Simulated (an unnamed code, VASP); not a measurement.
**Li2S in VASP and in the unnamed code**

The input POSCAR:

```
Li2S
1.0
    0.0000000000      2.8452942241      2.8452942241
    2.8452942241      0.0000000000      2.8452942241
    2.8452942241      2.8452942241      0.0000000000
S Li
1 2
Direct
    0.0000000000      0.0000000000      0.0000000000
    0.2500000000      0.2500000000      0.2500000000
    0.7500000000      0.7500000000      0.7500000000
```

The input INCAR.step1:

```
ALGO = Normal
EDIFF = 1E-5
ENCUT = 650
GGA = PE
GGA_COMPAT = False
ISIF = 2
ISMEAR = 0
LASPH = True
LCHARG = False
LREAL = False
LWAVE = True
NBANDS = 13
NELM = 120
PREC = Accurate
SIGMA = 0.01
```

INCAR.step2

```
ALGO = Normal
EDIFF = 1E-6
ENCUT = 650
GGA = PE
GGA_COMPAT = False
HFSCREEN = 0.2079
ISIF = 2
ISMEAR = 0
ISTART = 1
LASPH = True
LCHARG = False
LHFCALC = True
LREAL = False
LWAVE = False
NBANDS = 13
NELM = 120
PREC = Accurate
PRECFOCK = Normal
SIGMA = 0.01
```

Contents of KPOINTS:

```
k-points
0
Gamma
  6 6 6
```

Input for the unnamed code:

```yaml
crystal:
  lattice:
    - [0.0, 2.8452942241, 2.8452942241]
    - [2.8452942241, 0.0, 2.8452942241]
    - [2.8452942241, 2.8452942241, 0.0]
  atoms:
    - { symbol: S, position: [0.0, 0.0, 0.0] }
    - { symbol: Li, position: [0.25, 0.25, 0.25] }
    - { symbol: Li, position: [0.75, 0.75, 0.75] }
kpoints:
  mp_grid: { grid: [6, 6, 6] }
  band_path:
    path:
      - [0.0, 0.0, 0.0]
      - [0.5, 0.0, 0.5]
      - [0.625, 0.25, 0.625]
      - [0.375, 0.375, 0.75]
      - [0.5, 0.5, 0.5]
      - [0.5, 0.25, 0.75]
      - [0.0, 0.5, 0.5]
    npoints: 1
hamiltonian:
  xc: hse06
scf:
  occupations: { method: fixed }
  n_extra_bands: 4
output:
  forces: true
  stress: true
  eigenvalues: true
  write_density: true
  write_potential: true
  elf: true
  volumetric_format: npy
```

Alike in both runs: task single point; functional HSE06; k mesh 6 × 6 × 6; no spin polarisation.

```csv
,VASP,unnamed code
version,VASP 6.6.1,unnamed code
potentials or method,"VASP PAW PBE potentials, release 64 (S, Li_sv)","plane waves, PAW"
plane-wave cutoff (eV),650,420
occupations,"gaussian, width 0.01 eV",fixed
valence electrons in the cell,12,12
```

The unnamed code gave:

```
gap on the k mesh at the Fermi level (eV) : 4.34
pressure (GPa)                            : -0.4
```

What did VASP give for the same quantities?

gap on the k mesh at the Fermi level (eV): 4.33; pressure (GPa): -0.6.

The unnamed code's warnings: stress exchange threshold loose, stress scf threshold loose.

Time and hardware:

- unnamed code: 31 s of wall time on 2 threads of an Arm Neoverse V2, started by `dft run input.yaml --threads 2 --pin off --max-ram 2211MiB --backend cpu --events-out ev --progress --plain --runs-dir out`.

Each run was timed once on a shared host, so it is rough. A run may also have computed things that aren't shown. The unnamed code was a development build.
